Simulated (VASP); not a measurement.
# CO2 (I-42d) in VASP: a series of runs, part 2 of 2

VASP 6.6.1. The steps go on from the part before.

## (3) Relaxation of cell and atoms, PBE, target pressure 38.6 GPa, at which the enthalpy is minimised

Contents of INCAR:

```
SYSTEM = CO2
ALGO     = Normal         ! electronic algorithm
EDIFF    = 1E-6           ! SCF threshold, eV
EDIFFG   = -0.002         ! ionic threshold
ENCUT    = 600            ! plane-wave cutoff, eV
GGA      = PE             ! functional
IBRION   = 2              ! ionic algorithm
ISIF     = 3              ! what is computed and relaxed
ISMEAR   = 0              ! smearing method
LASPH    = .TRUE.         ! aspherical terms in the spheres
LCHARG   = .FALSE.        ! write CHGCAR
LREAL    = .FALSE.        ! projectors in reciprocal space
LWAVE    = .FALSE.        ! write WAVECAR
NELM     = 100            ! most SCF steps
NSW      = 80             ! ionic steps
PREC     = Accurate       ! precision mode
PSTRESS  = 386.0        
SIGMA    = 0.01           ! smearing width, eV
```

Contents of KPOINTS:

```
k-points
0
G
  10 10 10
  0 0 0
```

Contents of POSCAR:

```
CO2
1.0
   -1.8062661734      1.8062661734      2.9614318672
    1.8062661734     -1.8062661734      2.9614318672
    1.8062661734      1.8062661734     -2.9614318672
C O
2 4
Direct
    0.0000000000      0.0000000000      0.0000000000
    0.7500000000      0.2500000000      0.5000000000
    0.3750000000      0.3224336341      0.4474336341
    0.6775663659      0.1250000000      0.0525663659
    0.8750000000      0.9275663659      0.5525663659
    0.0724336341      0.6250000000      0.9474336341
```

Potentials or basis: VASP PAW PBE potentials, release 64 (C, O).

Launch:

```bash
cat potpaw_PBE.64/C/POTCAR potpaw_PBE.64/O/POTCAR > POTCAR
mpirun -np 1 vasp_std > vasp.out
```

Run time: 2.5 min. Hardware: 1 thread of Intel Xeon 6975P-C (Granite Rapids), shared host; peak memory 0.22 GiB.

The run converged. Its results:

| Property | Result |
| --- | --- |
| Free energy | -42.5292 eV |
| Relaxed volume | 6.45 Å³/atom |
| Relaxed cell | a = 3.916 Å, b = 3.916 Å, c = 3.916 Å, α = 125.10°, β = 125.10°, γ = 81.37° |
| Space group after relaxing (to 0.1 Å) | I-42d (No. 122) |
| Energy change on relaxing (the run minimises the enthalpy) | -2.6 meV/atom |
| Ionic steps | 13 |
| Pressure after relaxing | 38.6 GPa |
| Band gap on the k mesh | 7.54 eV (least direct gap 7.78 eV) |

The path:
```csv
step,energy change (eV),largest force (eV/Å),pressure (GPa),volume (Å³)
1,0.0000,0.1074,40.10,38.65
2,-0.0783,0.2104,34.94,38.99
3,-0.0258,0.0085,38.52,38.75
4,-0.0226,0.0039,38.54,38.74
5,-0.0131,0.0082,38.66,38.70
6,-0.0144,0.0019,38.64,38.70
7,-0.0146,0.0031,38.65,38.70
8,-0.0149,0.0059,38.64,38.71
9,-0.0147,0.0045,38.62,38.71
10,-0.0146,0.0037,38.63,38.70
11,-0.0146,0.0034,38.64,38.70
12,-0.0175,0.0068,38.47,38.72
13,-0.0154,0.0006,38.60,38.71
```

Final structure:
```cif
data_structure
_symmetry_space_group_name_H-M 'P 1'
_symmetry_Int_Tables_number 1
_cell_length_a 3.9161
_cell_length_b 3.9161
_cell_length_c 3.9161
_cell_angle_alpha 125.101
_cell_angle_beta 125.101
_cell_angle_gamma 81.371
_cell_volume 38.71
loop_
_atom_site_label
_atom_site_type_symbol
_atom_site_fract_x
_atom_site_fract_y
_atom_site_fract_z
_atom_site_occupancy
C1 C 0.00000 0.00000 0.00000 1
C2 C 0.75000 0.25000 0.50000 1
O1 O 0.37500 0.32330 0.44830 1
O2 O 0.67670 0.12500 0.05170 1
O3 O 0.87500 0.92670 0.55170 1
O4 O 0.07330 0.62500 0.94830 1
```

Levels at points of the mesh, in eV from the valence-band top:
| k point | band 14 | band 15 | band 16 | band 17 | band 18 | band 19 |
| --- | --- | --- | --- | --- | --- | --- |
| (0.00, 0.00, 0.00) | -0.55 | -0.55 | -0.24 | 7.54 | 10.25 | 10.25 |
| (0.50, 0.00, 0.00) | -1.56 | -0.42 | -0.10 | 8.99 | 10.47 | 10.72 |
| (0.50, 0.50, 0.00) | -0.79 | -0.42 | -0.42 | 9.93 | 9.93 | 10.78 |
| (0.50, 0.50, 0.50) | -3.01 | -0.23 | -0.23 | 8.69 | 8.69 | 11.10 |

Caveat: the cell is relaxed towards a set pressure, so the run minimises the enthalpy, not the energy. A k mesh can miss the band edges.

## (4) Single point, PBE

Contents of INCAR:

```
SYSTEM = CO2
  ALGO = Normal
  EDIFF = 1E-7
  ENCUT = 520
  GGA = PE
  ISIF = 2
  ISMEAR = 0
  LASPH = .TRUE.
  LCHARG = .FALSE.
  LREAL = .FALSE.
  LWAVE = .FALSE.
  NBANDS = 25
  NELM = 100
  PREC = Accurate
  SIGMA = 0.1
```

Contents of KPOINTS:

```
k-points
0
G
  8 8 8
  0 0 0
```

POSCAR is that of step 3.

Launch:

```bash
cat potpaw_PBE.64/C/POTCAR potpaw_PBE.64/O/POTCAR > POTCAR
mpirun -np 1 vasp_std > vasp.out
```

Run time: 32 s. Hardware: 1 thread of Intel Xeon 6975P-C (Granite Rapids), shared host; peak memory 0.18 GiB.

It converged, with:

| Quantity | Value |
| --- | --- |
| Free energy | -42.4903 eV |
| Pressure | 40.8 GPa |
| Largest force | 0.110 eV/Å |
| Band gap on the k mesh | 7.57 eV (least direct gap 7.81 eV) |

Forces in eV/Å, atoms in the order of the input:
```
C    0.000  0.000  0.000
C    0.000  0.000  0.000
O    0.110  0.000  0.000
O    0.000 -0.110  0.000
O   -0.110  0.000  0.000
O    0.000  0.110  0.000
```

Levels at points of the mesh, in eV from the valence-band top:
| k point | band 12 | band 13 | band 14 | band 15 | band 16 | band 17 | band 18 | band 19 | band 20 | band 21 |
| --- | --- | --- | --- | --- | --- | --- | --- | --- | --- | --- |
| (0.00, 0.00, 0.00) | -1.94 | -1.94 | -0.57 | -0.57 | -0.24 | 7.57 | 10.30 | 10.30 | 10.90 | 12.29 |
| (0.50, 0.00, 0.00) | -3.23 | -1.85 | -1.57 | -0.42 | -0.09 | 9.03 | 10.49 | 10.78 | 11.12 | 12.91 |
| (0.50, 0.50, 0.00) | -2.84 | -0.79 | -0.79 | -0.43 | -0.43 | 9.97 | 9.97 | 10.82 | 10.82 | 11.96 |
| (0.50, 0.50, 0.50) | -3.06 | -3.03 | -3.03 | -0.23 | -0.23 | 8.75 | 8.75 | 11.16 | 11.16 | 12.18 |

Caveat: the cell stands under pressure. A k mesh can miss the band edges.

## (5) Relaxation of cell and atoms, PBE, target pressure 38.6 GPa, at which the enthalpy is minimised

This run uses another cell than the first one, of 6.22 Å³/atom.

Contents of INCAR:

```
SYSTEM = CO2
PREC = Accurate
ENCUT = 600
EDIFF = 1E-6
ISMEAR = 0
SIGMA = 0.1
LREAL = .False.
LASPH = .True.
NELM = 100
ALGO = Normal
ISIF = 3
LWAVE = .False.
LCHARG = .False.
GGA = PE
IBRION = 2
NSW = 80
EDIFFG = -0.05
PSTRESS = 386.0
```

Contents of KPOINTS:

```
regular mesh
0
Gamma
  8 8 8
  0 0 0
```

Contents of POSCAR:

```
CO2
1.0
   -1.7759000000      1.7759000000      2.9592000000
    1.7759000000     -1.7759000000      2.9592000000
    1.7759000000      1.7759000000     -2.9592000000
C O
2 4
Direct
    0.0000000000      0.0000000000      0.0000000000
    0.7500000000      0.2500000000      0.5000000000
    0.3750000000      0.3390000000      0.4640000000
    0.6610000000      0.1250000000      0.0360000000
    0.8750000000      0.9110000000      0.5360000000
    0.0890000000      0.6250000000      0.9640000000
```

Launch:

```bash
cat potpaw_PBE.64/C/POTCAR potpaw_PBE.64/O/POTCAR > POTCAR
mpirun -np 1 vasp_std > vasp.out
```

Run time: 1.7 min. Hardware: 1 thread of Intel Xeon 6975P-C (Granite Rapids), shared host; peak memory 0.19 GiB.

Results (log left out):

```yaml
Free_energy: -42.5466 eV
Relaxed_volume: 6.47 Å³/atom
Relaxed_cell: a = 3.922 Å, b = 3.922 Å, c = 3.922 Å, α = 125.19°, β = 125.19°, γ = 81.23°
Space_group_after_relaxing_to_0.1_Å: I-42d (No. 122)
Energy_change_on_relaxing_the_run_minimises_the_enthalpy: -82.5 meV/atom
Ionic_steps: 9
Pressure_after_relaxing: 37.9 GPa
Largest_force_after_relaxing: 0.023 eV/Å
Band_gap_on_the_k_mesh: 7.55 eV (least direct gap 7.81 eV)
```

Forces in eV/Å, atoms in the order of the input:
```
C    0.000  0.000  0.000
C    0.000  0.000  0.000
O    0.023  0.000  0.000
O    0.000 -0.023  0.000
O   -0.023  0.000  0.000
O    0.000  0.023  0.000
```

Stress tensor (GPa, compression positive):
```
38.10  0.00  0.00
 0.00 38.10  0.00
 0.00  0.00 37.41
```

Step by step:
```
step  energy change (eV)  largest force (eV/Å)  pressure (GPa)  volume (Å³)
   1              0.0000                1.2825           39.58        37.33
   2             -0.1006                0.9713           54.75        37.53
   3             -0.1293                0.0434           48.11        37.45
   4             -0.6079                0.1307           31.19        39.39
   5             -0.4157                0.0510           38.43        38.52
   6             -0.4280                0.0064           38.68        38.56
   7             -0.4602                0.1258           39.48        38.68
   8             -0.4793                0.0699           38.58        38.76
   9             -0.4950                0.0228           37.87        38.82
```

Final structure:
```yaml
crystal:
  lattice:
    - [-1.80542, 1.80542, 2.97750]
    - [1.80542, -1.80542, 2.97750]
    - [1.80542, 1.80542, -2.97750]
  atoms:
    - { symbol: C, position: [0.00000, 0.00000, 0.00000] }
    - { symbol: C, position: [0.75000, 0.25000, 0.50000] }
    - { symbol: O, position: [0.37500, 0.32288, 0.44788] }
    - { symbol: O, position: [0.67712, 0.12500, 0.05212] }
    - { symbol: O, position: [0.87500, 0.92712, 0.55212] }
    - { symbol: O, position: [0.07288, 0.62500, 0.94788] }
```

Levels at points of the mesh, in eV from the valence-band top:
```
           k point  band 14  band 15  band 16  band 17  band 18  band 19
(0.00, 0.00, 0.00)    -0.56    -0.56    -0.26     7.55    10.21    10.21
(0.50, 0.00, 0.00)    -1.56    -0.42    -0.11     8.96    10.47    10.69
(0.50, 0.50, 0.00)    -0.79    -0.43    -0.43     9.90     9.90    10.76
(0.50, 0.50, 0.50)    -3.02    -0.23    -0.23     8.67     8.67    11.11
```

Caveat: the cell is relaxed towards a set pressure, so the run minimises the enthalpy, not the energy; the relaxation stopped at a loose force limit of 0.05 eV/Å, so its end isn't a converged minimum.

## (6) Summary

```tsv
task	cell	k mesh	cutoff (eV)	smearing	gap on the mesh (eV)	pressure (GPa)	largest force (eV/Å)
single point	a = 3.912 Å, angles 125.0, 125.0, 81.6°, 6 atoms, atomic positions A	10 × 10 × 10	520	gaussian 0.01 eV	7.57	40.7	0.11
relaxation of cell and atoms	relaxed to 38.6 GPa from a = 3.911 Å, angles 125.0, 125.0, 81.6°, 6 atoms, atomic positions A	10 × 10 × 10	600	gaussian 0.01 eV	7.54	38.6	-
single point	a = 3.911 Å, angles 125.0, 125.0, 81.6°, 6 atoms, atomic positions A	8 × 8 × 8	520	gaussian 0.1 eV	7.57	40.8	0.11
relaxation of cell and atoms	relaxed to 38.6 GPa from a = 3.881 Å, angles 125.5, 125.5, 80.6°, 6 atoms, atomic positions B	8 × 8 × 8	600	gaussian 0.1 eV	7.55	37.9	0.02
```

Alike in all rows: level PBE; potentials or basis VASP PAW PBE potentials, release 64 (C, O); no spin polarisation.

Caveats: the cell stands under pressure (at least some runs); the cell is relaxed towards a set pressure, so the run minimises the enthalpy, not the energy (at least some runs); the relaxation stopped at a loose force limit of 0.05 eV/Å, so its end isn't a converged minimum (at least some runs).

Absolute energies hang on the potentials; compare differences alone.
